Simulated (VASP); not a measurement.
# KNbO3 (P4mm) in VASP: single point with PBE

Aim: the single point of KNbO3 with PBE.

All numbers are computed with VASP 6.6.1; they aren't measurements. Logs are shortened: lines on timing, memory, paths and dates and some standing lists are left out, and cuts for length are marked.

### Step 1. The cell of the first run

The structure is tetragonal, space group P4mm (No. 99). The conventional cell has a = 3.996 Å, b = 3.996 Å, c = 4.063 Å, α = 90.00°, β = 90.00°, γ = 90.00°. K (site symmetry 4mm) has 12 O at 2.79 to 2.91 Å and 8 Nb at 3.44 to 3.52 Å within 3.7 Å. Within 2.5 Å of Nb (site symmetry 4mm) lie 6 O at 1.85 to 2.21 Å. Within 2.5 Å of O (site symmetry 4mm) lie 2 Nb at 1.85 to 2.21 Å. O (site symmetry 2mm) has 2 Nb at 2.00 Å and 4 K at 2.79 to 2.91 Å and 8 O at 2.83 to 2.86 Å within 3.0 Å.

### Step 2. Single point, PBE

Input file INCAR:

```
PREC     = Accurate       # precision mode
ENCUT    = 600            # plane-wave cutoff, eV
EDIFF    = 1E-6           # SCF threshold, eV
ISMEAR   = 0              # smearing method
SIGMA    = 0.02           # smearing width, eV
LREAL    = False          # projectors in reciprocal space
LASPH    = True           # aspherical terms in the spheres
NELM     = 120            # most SCF steps
ALGO     = Normal         # electronic algorithm
ISIF     = 2              # what is computed and relaxed
LWAVE    = False          # write WAVECAR
LCHARG   = False          # write CHGCAR
GGA      = PE             # functional
NBANDS   = 96             # bands
GGA_COMPAT= False
```

Input file KPOINTS:

```
Automatic mesh
0
Gamma
  2 2 3
```

Input file POSCAR:

```
KNbO3
1.0
    7.9920000000      0.0000000000      0.0000000000
    0.0000000000      7.9920000000      0.0000000000
    0.0000000000      0.0000000000      4.0630000000
K Nb O
4 4 12
Direct
    0.0000000000      0.0000000000      0.0180000000
    0.0000000000      0.5000000000      0.0180000000
    0.5000000000      0.0000000000      0.0180000000
    0.5000000000      0.5000000000      0.0180000000
    0.2500000000      0.2500000000      0.5000000000
    0.2500000000      0.7500000000      0.5000000000
    0.7500000000      0.2500000000      0.5000000000
    0.7500000000      0.7500000000      0.5000000000
    0.2500000000      0.2500000000      0.0440000000
    0.2500000000      0.0000000000      0.5400000000
    0.0000000000      0.2500000000      0.5400000000
    0.2500000000      0.7500000000      0.0440000000
    0.2500000000      0.5000000000      0.5400000000
    0.0000000000      0.7500000000      0.5400000000
    0.7500000000      0.2500000000      0.0440000000
    0.7500000000      0.0000000000      0.5400000000
    0.5000000000      0.2500000000      0.5400000000
    0.7500000000      0.7500000000      0.0440000000
    0.7500000000      0.5000000000      0.5400000000
    0.5000000000      0.7500000000      0.5400000000
```

Potentials or basis: VASP PAW PBE potentials, release 64 (K_sv, Nb_sv, O).

Started as:

```
cat potpaw_PBE.64/K_sv/POTCAR potpaw_PBE.64/Nb_sv/POTCAR potpaw_PBE.64/O/POTCAR > POTCAR
mpirun -np 1 vasp_std > vasp.out
```

OUTCAR:

```text
PREC = Accurate
   ENCUT = 600
   EDIFF = 1E-6
   ISMEAR = 0
   LREAL = False
   LASPH = True
   NELM = 120
   ISIF = 2
   GGA = PE

 ion  position               nearest neighbor table
   1  0.000  0.000  0.018-  10 2.79  11 2.79  14 2.79  16 2.79   9 2.83  15 2.83  12 2.83  18 2.83

   2  0.000  0.500  0.018-  11 2.79  13 2.79  14 2.79  19 2.79  12 2.83  15 2.83  18 2.83   9 2.83

   3  0.500  0.000  0.018-  10 2.79  16 2.79  17 2.79  20 2.79   9 2.83  12 2.83  18 2.83  15 2.83

   4  0.500  0.500  0.018-  13 2.79  17 2.79  19 2.79  20 2.79  12 2.83  18 2.83   9 2.83  15 2.83

   5  0.250  0.250  0.500-   9 1.85  10 2.00  11 2.00  13 2.00  17 2.00   9 2.21
   6  0.250  0.750  0.500-  12 1.85  10 2.00  13 2.00  14 2.00  20 2.00  12 2.21
   7  0.750  0.250  0.500-  15 1.85  11 2.00  16 2.00  17 2.00  19 2.00  15 2.21
   8  0.750  0.750  0.500-  18 1.85  16 2.00  14 2.00  19 2.00  20 2.00  18 2.21
   9  0.250  0.250  0.044-   5 1.85   5 2.21   3 2.83   4 2.83   1 2.83   2 2.83
  10  0.250  0.000  0.540-   5 2.00   6 2.00   1 2.79   3 2.79
  11  0.000  0.250  0.540-   5 2.00   7 2.00   1 2.79   2 2.79
  12  0.250  0.750  0.044-   6 1.85   6 2.21   3 2.83   4 2.83   1 2.83   2 2.83
  13  0.250  0.500  0.540-   5 2.00   6 2.00   2 2.79   4 2.79
  14  0.000  0.750  0.540-   6 2.00   8 2.00   1 2.79   2 2.79
  15  0.750  0.250  0.044-   7 1.85   7 2.21   3 2.83   4 2.83   1 2.83   2 2.83
  16  0.750  0.000  0.540-   7 2.00   8 2.00   1 2.79   3 2.79
  17  0.500  0.250  0.540-   5 2.00   7 2.00   3 2.79   4 2.79
  18  0.750  0.750  0.044-   8 1.85   8 2.21   3 2.83   4 2.83   1 2.83   2 2.83
  19  0.750  0.500  0.540-   7 2.00   8 2.00   2 2.79   4 2.79
  20  0.500  0.750  0.540-   6 2.00   8 2.00   3 2.79   4 2.79

  LATTYP: Found a simple tetragonal cell.
 ALAT       =     7.9920000000
 C/A-ratio  =     0.5083833834

  Lattice vectors:

 A1 = (   7.9920000000,   0.0000000000,   0.0000000000)
 A2 = (   0.0000000000,   7.9920000000,   0.0000000000)
 A3 = (   0.0000000000,   0.0000000000,   4.0630000000)

Analysis of symmetry for initial positions (statically):
=====================================================================
 Subroutine PRICEL returns following result:

  LATTYP: Found a simple tetragonal cell.
 ALAT       =     3.9960000000
 C/A-ratio  =     1.0167667668

  Lattice vectors:

 A1 = (   3.9960000000,   0.0000000000,   0.0000000000)
 A2 = (   0.0000000000,   3.9960000000,   0.0000000000)
 A3 = (   0.0000000000,   0.0000000000,   4.0630000000)

   4 primitive cells build up your supercell.

 Routine SETGRP: Setting up the symmetry group for a
 simple tetragonal supercell.

 Subroutine GETGRP returns: Found  8 space group operations
 (whereof  8 operations were pure point group operations)
 out of a pool of 16 trial point group operations.

The static configuration has the point symmetry C_4v.

Analysis of symmetry for dynamics (positions and initial velocities):
=====================================================================
 Subroutine PRICEL returns following result:

  LATTYP: Found a simple tetragonal cell.
 ALAT       =     3.9960000000
 C/A-ratio  =     1.0167667668

  Lattice vectors:

 A1 = (   3.9960000000,   0.0000000000,   0.0000000000)
 A2 = (   0.0000000000,   3.9960000000,   0.0000000000)
 A3 = (   0.0000000000,   0.0000000000,   4.0630000000)

   4 primitive cells build up your supercell.

 Routine SETGRP: Setting up the symmetry group for a
 simple tetragonal supercell.

 Subroutine GETGRP returns: Found  8 space group operations
 (whereof  8 operations were pure point group operations)
 out of a pool of 16 trial point group operations.

The dynamic configuration has the point symmetry C_4v.

 Subroutine INISYM returns: Found  8 space group operations
 (whereof  8 operations are pure point group operations),
 and found     4 'primitive' translations

----------------------------------------------------------------------------------------

                                     Primitive cell

  volume of cell :      64.8780

  direct lattice vectors                    reciprocal lattice vectors
     3.996000000  0.000000000  0.000000000     0.250250250  0.000000000  0.000000000
     0.000000000  3.996000000  0.000000000     0.000000000  0.250250250  0.000000000
     0.000000000  0.000000000  4.063000000     0.000000000  0.000000000  0.246123554

  length of vectors
     3.996000000  3.996000000  4.063000000     0.250250250  0.250250250  0.246123554

  position of ions in fractional coordinates (direct lattice)
     0.000000000  0.000000000  0.018000000
     0.500000000  0.500000000  0.500000000
     0.500000000  0.500000000  0.044000000
     0.500000000  0.000000000  0.540000000
     0.000000000  0.500000000  0.540000000

  ion indices of the primitive-cell ions
   primitive index   ion index
                 1           1
                 2           5
                 3           9
                 4          10
                 5          11

----------------------------------------------------------------------------------------

 KPOINTS: Automatic mesh

Automatic generation of k-mesh.
 Grid dimensions read from file:
 generate k-points for:    2    2    3

 Generating k-lattice:

  Cartesian coordinates                     Fractional coordinates (reciprocal lattice)
     0.062562563  0.000000000  0.000000000     0.500000000  0.000000000  0.000000000
     0.000000000  0.062562563  0.000000000     0.000000000  0.500000000  0.000000000
     0.000000000  0.000000000  0.082041185     0.000000000  0.000000000  0.333333333

  Length of vectors
     0.062562563  0.062562563  0.082041185

  Shift w.r.t. Gamma in fractional coordinates (k-lattice)
     0.000000000  0.000000000  0.000000000

 Subroutine IBZKPT returns following result:
 ===========================================

 Found      6 irreducible k-points:

 Following reciprocal coordinates:
            Coordinates               Weight
  0.000000  0.000000  0.000000      1.000000
  0.500000  0.000000  0.000000      2.000000
  0.500000  0.500000  0.000000      1.000000
  0.000000  0.000000  0.333333      2.000000
  0.500000  0.000000  0.333333      4.000000
  0.500000  0.500000  0.333333      2.000000
   k-points           NKPTS =      6   k-points in BZ     NKDIM =      6   number of bands    NBANDS=     96
   number of dos      NEDOS =    301   number of ions     NIONS =     20
   total plane-waves  NPLWV = 131072
   dimension x,y,z NGX =    64 NGY =   64 NGZ =   32
   dimension x,y,z NGXF=   128 NGYF=  128 NGZF=   64
   ions per type =               4   4  12
   NGX,Y,Z   is equivalent  to a cutoff of  13.31, 13.31, 13.09 a.u.
   NGXF,Y,Z  is equivalent  to a cutoff of  26.63, 26.63, 26.19 a.u.
 SYSTEM =  unknown system
   PREC   = accura    normal or accurate (medium, high low for compatibility)
   ISTART =      0    job   : 0-new  1-cont  2-samecut
   ICHARG =      2    charge: 1-file 2-atom 10-const
   ISPIN  =      1    spin polarized calculation?
   LNONCOLLINEAR =      F non collinear calculations
   LSORBIT =      F    spin-orbit coupling
   LASPH  =      T    aspherical Exc in radial PAW
   ENCUT  =  600.0 eV  44.10 Ry    6.64 a.u.  15.96 15.96  8.11*2*pi/ulx,y,z
   NELM   =    120;   NELMIN=  2; NELMDL= -5     # of ELM steps
   EDIFF  = 0.1E-05   stopping-criterion for ELM
   LREAL  =      F    real-space projection
   EDIFFG = 0.1E-04   stopping-criterion for IOM
   NSW    =      0    number of steps for IOM
   IBRION =     -1    ionic relax: 0-MD 1-quasi-New 2-CG
   NFREE  =      0    steps in history (QN), initial steepest desc. (CG)
   ISIF   =      2    stress and relaxation
   ISYM   =      2    0-nonsym 1-usesym 2-fastsym
   POTIM  = 0.5000    time-step for ionic-motion
   TEBEG  =    0.0;   TEEND  =   0.0 temperature during run
   PSTRESS=    0.0 pullay stress
   NELECT =     160.0000    total number of electrons
   NUPDOWN=      -1.0000    fix difference up-down
   EMIN   =  10.00;   EMAX   =-10.00  energy-range for DOS
   EFERMI =   0.00;   METHOD = LEGACY
   ISMEAR =     0;   SIGMA  =   0.02  broadening in eV -4-tet -1-fermi 0-gaus
   EFERMI_NEDOS =   21; number of points for ismear=-14 and -15
   IALGO  =     38    algorithm
   IMIX   =      4    mixing-type and parameters
     AMIX     =   0.40;   BMIX     =  1.00
     AMIX_MAG =   1.60;   BMIX_MAG =  1.00
  volume/ion in A,a.u.               =      12.98        87.56
  Fermi-wavevector in a.u.,A,eV,Ry     =   1.393356  2.633062 26.414925  1.941442
  Thomas-Fermi vector in A             =   2.517010
   LORBIT       =      0    0 simple, 1 ext, 2 COOP (PROOUT), +10 PAW based schemes
   GGA     = PE    functional components
   LHFCALC =     F    Hartree Fock is set to
   AEXX    =    0.0000 exact exchange contribution
   IVDW    =     0    specifies the selected vdW correction
   LEPSILON=     F    determine dielectric tensor
   LRPA    =     F    only Hartree local field effects (RPA)
 non-spin polarized calculation
 Gauss-broadening in eV      SIGMA  =   0.02
  energy-cutoff  :      600.00
  volume of cell :      259.51
 maximum number of plane-waves:      8688
 NGX is ok and might be reduce to    64

 number of electron     159.9999966 magnetization

 Free energy of the ion-electron system (eV)
  ---------------------------------------------------
  ext. energy  EPLUGINS =         0.00000000
  ---------------------------------------------------
  free energy    TOTEN  =      -155.33655261 eV

  energy without entropy =     -155.33655261  energy(sigma->0) =     -155.33655261

 E-fermi :   3.5193     XC(G=0): -10.7163

 val. band max:        3.2765411473   @ k =   0.0000   0.0000   0.3333
 cond. band min:       4.8516739398   @ k =   0.0000   0.0000   0.0000
 fundamental gap:      1.5751327925
 Fermi energy:         3.5193499664

 k-point     1 :       0.0000    0.0000    0.0000
  band No.  band energies     occupation
      1     -51.6417      2.00000
      2     -51.6393      2.00000
      3     -51.6393      2.00000
      4     -51.6369      2.00000
      5     -27.8288      2.00000
      6     -27.8288      2.00000
[... 559 lines left out ...]
     91       7.4207      0.00000
     92       7.4207      0.00000
 [bands above 92 left out]

------------------------ aborting loop because EDIFF is reached ----------------------------------------

  FORCE on cell =-STRESS in cart. coord.  units (eV):
  Direction    XX          YY          ZZ          XY          YZ          ZX
  --------------------------------------------------------------------------------------
  -------------------------------------------------------------------------------------
  Total        3.3594513      3.3594513      8.3181316      0.0000000      0.0000000      0.0000000
  in kB       20.7405923     20.7405923     51.3545106      0.0000000      0.0000000      0.0000000
  external PRESSURE =      30.9452318 kB  Pullay stress =       0.0000000 kB

 VOLUME and BASIS-vectors are now :
 -----------------------------------------------------------------------------
  energy-cutoff  :      600.00
  volume of cell :      259.51
      direct lattice vectors                 reciprocal lattice vectors
     7.992000000  0.000000000  0.000000000     0.125125125  0.000000000  0.000000000
     0.000000000  7.992000000  0.000000000     0.000000000  0.125125125  0.000000000
     0.000000000  0.000000000  4.063000000     0.000000000  0.000000000  0.246123554

 POSITION                                       TOTAL-FORCE (eV/Angst)
 -----------------------------------------------------------------------------------
      0.00000      0.00000      0.07313         0.000000      0.000000     -0.018788
      0.00000      3.99600      0.07313         0.000000      0.000000     -0.018788
      3.99600      0.00000      0.07313         0.000000      0.000000     -0.018788
      3.99600      3.99600      0.07313         0.000000      0.000000     -0.018788
      1.99800      1.99800      2.03150        -0.000000     -0.000000      0.001598
      1.99800      5.99400      2.03150        -0.000000      0.000000      0.001598
[... 12 lines left out ...]
      5.99400      3.99600      2.19402        -0.000000      0.000000      0.034729
      3.99600      5.99400      2.19402        -0.000000     -0.000000      0.034729
 -----------------------------------------------------------------------------------
    total drift:                                0.000000      0.000000      0.003126

  FREE ENERGIE OF THE ION-ELECTRON SYSTEM (eV)
  ---------------------------------------------------
  free  energy   TOTEN  =      -155.3365526085 eV

  energy  without entropy=     -155.3365526085  energy(sigma->0) =     -155.33655261
```

It took 4.4 min on 1 thread of Intel Xeon Platinum 8375C at 2.90GHz (Ice Lake), shared host; peak memory 0.44 GiB.

Results:

| Quantity | Value |
| --- | --- |
| Free energy | -155.3366 eV |
| Pressure | 3.1 GPa |
| Largest force | 0.052 eV/Å |
| Band gap on the k mesh | 1.58 eV |

Forces on the atoms (eV/Å):
```
K    0.000  0.000 -0.019
K    0.000  0.000 -0.019
K    0.000  0.000 -0.019
K    0.000  0.000 -0.019
Nb   0.000  0.000  0.002
Nb   0.000  0.000  0.002
Nb   0.000  0.000  0.002
Nb   0.000  0.000  0.002
O    0.000  0.000 -0.052
O    0.000  0.000  0.035
O    0.000  0.000  0.035
O    0.000  0.000 -0.052
O    0.000  0.000  0.035
O    0.000  0.000  0.035
O    0.000  0.000 -0.052
O    0.000  0.000  0.035
O    0.000  0.000  0.035
O    0.000  0.000 -0.052
O    0.000  0.000  0.035
O    0.000  0.000  0.035
```

Levels at points of the mesh, in eV from the valence-band top:
```tsv
k point	band 78	band 79	band 80	band 81	band 82	band 83
(0.00, 0.00, 0.00)	-0.85	-0.85	-0.03	1.58	2.24	2.24
(0.50, 0.00, 0.00)	-1.09	-0.53	-0.53	2.28	2.28	2.97
(0.50, 0.50, 0.00)	-0.67	-0.67	-0.67	2.97	2.97	2.97
```

Caveat: the k points lie up to 0.52 Å⁻¹ apart.
